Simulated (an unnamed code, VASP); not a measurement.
**One calculation of MoS2, two programs**

Contents of POSCAR:

```
MoS2
1.0
    3.1168845980      0.0000000000      0.0000000000
   -1.5584422990      2.6993012426      0.0000000000
    0.0000000000      0.0000000000     19.1282978127
S Mo
2 1
Direct
    0.6666666667      0.3333333333      0.4182285365
    0.6666666667      0.3333333333      0.5817714635
    0.3333333333      0.6666666667      0.5000000000
```

Contents of INCAR.step1:

```
SYSTEM = MoS2
ALGO = Normal
DIPOL = 0.5 0.5 0.500
EDIFF = 1E-5
ENCUT = 400
GGA = PE
GGA_COMPAT = .False.
IDIPOL = 3
ISIF = 2
ISMEAR = 0
LASPH = .True.
LDIPOL = .True.
LREAL = .False.
LWAVE = .True.
NBANDS = 20
NELM = 120
NELMDL = -8
PREC = Accurate
SIGMA = 0.03
```

File INCAR.step2:

```
SYSTEM = MoS2
AEXX = 0.25
ALGO = Normal
DIPOL = 0.5 0.5 0.500
EDIFF = 1E-6
ENCUT = 400
GGA = PE
GGA_COMPAT = .False.
IDIPOL = 3
ISIF = 2
ISMEAR = 0
ISTART = 1
LASPH = .True.
LCHARG = .True.
LDIPOL = .True.
LELF = .True.
LHFCALC = .True.
LREAL = .False.
LVACPOTAV = .True.
LVHAR = .True.
LWAVE = .False.
NBANDS = 20
NELM = 120
PREC = Accurate
PRECFOCK = Normal
SIGMA = 0.03
```

File KPOINTS:

```
k-points
0
Gamma
  6 6 1
  0 0 0
```

Input for the unnamed code:

```yaml
crystal:
  lattice:
    - [3.1168848227, 0.0, 0.0]
    - [-1.5584424113, 2.6993014371, 0.0]
    - [0.0, 0.0, 19.1282977123]
  atoms:
    - { symbol: S, position: [0.6666666667, 0.3333333333, 0.4182285387] }
    - { symbol: Mo, position: [0.3333333333, 0.6666666667, 0.5] }
    - { symbol: S, position: [0.6666666667, 0.3333333333, 0.5817714613] }
basis:
  ecutwfc: 420
kpoints:
  mp_grid: { grid: [6, 6, 1] }
hamiltonian:
  xc: pbe0
  pseudopotentials: { kind: paw, paw: { folder: soft_1 } }
scf:
  occupations: { method: gaussian, width: 0.03 }
  n_extra_bands: 7
  max_iter: 160
output:
  eigenvalues: true
  write_density: true
  write_potential: true
  elf: true
  volumetric_format: npy
efield:
  axis: 3
  dipole_correction: true
```

Alike in both runs: task single point; functional PBE0; k mesh 6 × 6 × 1; occupations gaussian, width 0.03 eV; no spin polarisation.

```csv
,VASP,unnamed code
version,VASP 6.6.1,unnamed code
potentials or method,"VASP PAW PBE potentials, release 64 (S, Mo_sv)","scalar-relativistic, plane waves, PAW"
plane-wave cutoff (eV),400,420
valence electrons in the cell,26,26
```

```csv
,VASP,unnamed code,unnamed code less VASP
gap on the k mesh at the Fermi level (eV),3.11,3.07,-0.036
least direct gap on the mesh (eV),3.11,3.07,-0.036
```

The functional is the same, so the differences come from potentials, cutoffs and numerics. The unnamed code's warnings: xc potential rough in thin density.

How long it took:

- unnamed code: 39 s of wall time on 2 threads of an Intel Xeon Platinum 8259CL (Skylake/Cascade Lake), started by `dft run input.yaml --threads 2 --pin off --max-ram 5120MiB --backend cpu --events-out ev --progress --plain --runs-dir out`.

Each run was timed once on a shared host, so it is rough. A run may also have computed things that aren't shown. The unnamed code was a development build.
